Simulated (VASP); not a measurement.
## InAsH2: single point with PBE+D3(BJ)

InAsH2, a slab with vacuum:

```xyz
4
Lattice="4.3354 0.0000 0.0000 -2.1677 3.7545 0.0000 0.0000 0.0000 18.6695" Properties=species:S:1:pos:R:3 pbc="T T T"
In    0.0000    2.5030    4.6695
As    2.1677    1.2515    4.0000
H    -1.0725    0.0000    5.4395
H     1.0725    0.0000    5.4395
```

```yaml
Program: VASP 6.6.1
Task: single point
Functional: PBE
Dispersion: D3(BJ)
Potentials_or_basis: VASP PAW PBE potentials, release 64 (In_d, As, H)
Cutoff: 400 eV
k_mesh: 6 × 6 × 1
Occupations: gaussian, width 0.05 eV
Spin: no spin polarisation
Dipole_correction: yes
Further_INCAR_settings: ALGO = Normal; EDIFF = 1e-06; NBANDS = 18; NELMDL = -8
```

| Quantity | Value |
| --- | --- |
| Largest force | 0.950 eV/Å |
| Band gap on the k mesh | zero (bands 10 and 11 overlap by 0.87 eV) |
| Dispersion energy per atom | -0.098 eV |

Forces in eV/Å, atoms in the order of the input:
```
In   0.000 -0.534 -0.028
As   0.000 -0.408 -0.370
H    0.801  0.471  0.199
H   -0.801  0.471  0.199
```

Levels at points of the mesh, in eV from the Fermi level:
```
           k point  band 6  band 7  band 8  band 9  band 10  band 11  band 12  band 13  band 14  band 15
(0.00, 0.00, 0.00)  -12.07   -5.76   -1.61   -1.44    -0.86    -0.58     1.47     3.23     3.88     4.28
(0.50, 0.00, 0.00)  -11.04   -7.02   -4.28   -2.60    -1.53     0.01     3.30     4.26     5.54     5.79
(0.00, 0.50, 0.00)  -10.94   -7.60   -3.86   -2.74    -1.02     0.77     1.81     4.15     5.52     6.05
```

Run time: 66 s on 1 thread of Intel Xeon 8481C, on a shared host, peak memory 0.34 GiB.

Caveat: spin-orbit coupling is left out, which moves the levels of the heavy elements.
